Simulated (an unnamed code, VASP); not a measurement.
One calculation of Li2O, two programs

Contents of INCAR:

```
PREC = Accurate ; ENCUT = 750
EDIFF = 1E-6 ; ISMEAR = 0
SIGMA = 0.014 ; LREAL = F
LASPH = T ; NELM = 120
ALGO = Normal ; ISIF = 2
LWAVE = F ; LCHARG = F
GGA = PE ; NBANDS = 13
GGA_COMPAT = F
```

Contents of KPOINTS:

```
regular mesh
0
Gamma
  10 10 10
```

POSCAR

```
Li2O
1.0
    0.0000000000      2.3268543819      2.3268543819
    2.3268543819      0.0000000000      2.3268543819
    2.3268543819      2.3268543819      0.0000000000
O Li
1 2
Direct
    0.0000000000      0.0000000000      0.0000000000
    0.2500000000      0.2500000000      0.2500000000
    0.7500000000      0.7500000000      0.7500000000
```

input.yaml

```yaml
crystal:
  lattice:
    - [0.0, 2.3268543819, 2.3268543819]
    - [2.3268543819, 0.0, 2.3268543819]
    - [2.3268543819, 2.3268543819, 0.0]
  atoms:
    - { symbol: O, position: [0.0, 0.0, 0.0] }
    - { symbol: Li, position: [0.25, 0.25, 0.25] }
    - { symbol: Li, position: [0.75, 0.75, 0.75] }
hamiltonian:
  xc: pbe
  pseudopotentials: { kind: paw }
kpoints:
  mp_grid: { grid: [10, 10, 10] }
scf:
  occupations: { method: gaussian, width: 0.014 }
output:
  forces: true
  stress: true
  eigenvalues: true
```

Alike in both runs: task single point; functional PBE; k mesh 10 × 10 × 10; occupations gaussian, width 0.014 eV; no spin polarisation.

|  | VASP | unnamed code |
| --- | --- | --- |
| version | VASP 6.6.1 | unnamed code |
| potentials or method | VASP PAW PBE potentials, release 64 (O, Li_sv) | unnamed-code PAW |
| plane-wave cutoff (eV) | 750 | 420 |
| valence electrons in the cell | 12 | 12 |

```csv
,VASP,unnamed code,unnamed code less VASP
gap on the k mesh at the Fermi level (eV),4.94,4.95,+0.012
least direct gap on the mesh (eV),5.11,5.11,-0.001
pressure (GPa),-1.7,-1.4,+0.35
```

With one functional, cell and mesh, what is left measures potentials, basis and numerics.

How long it took:

- unnamed code: 0.29 s of wall time on 2 threads of an Intel Xeon 6975P-C (Granite Rapids), started by `dft run input.yaml --threads 2 --pin off --max-ram 5632MiB --backend cpu --events-out ev --progress --plain --runs-dir out`.

Each run was timed once on a shared host, so it is rough. A time includes anything else that the run computed. The unnamed code was a development build. These times show the scale of the cost.
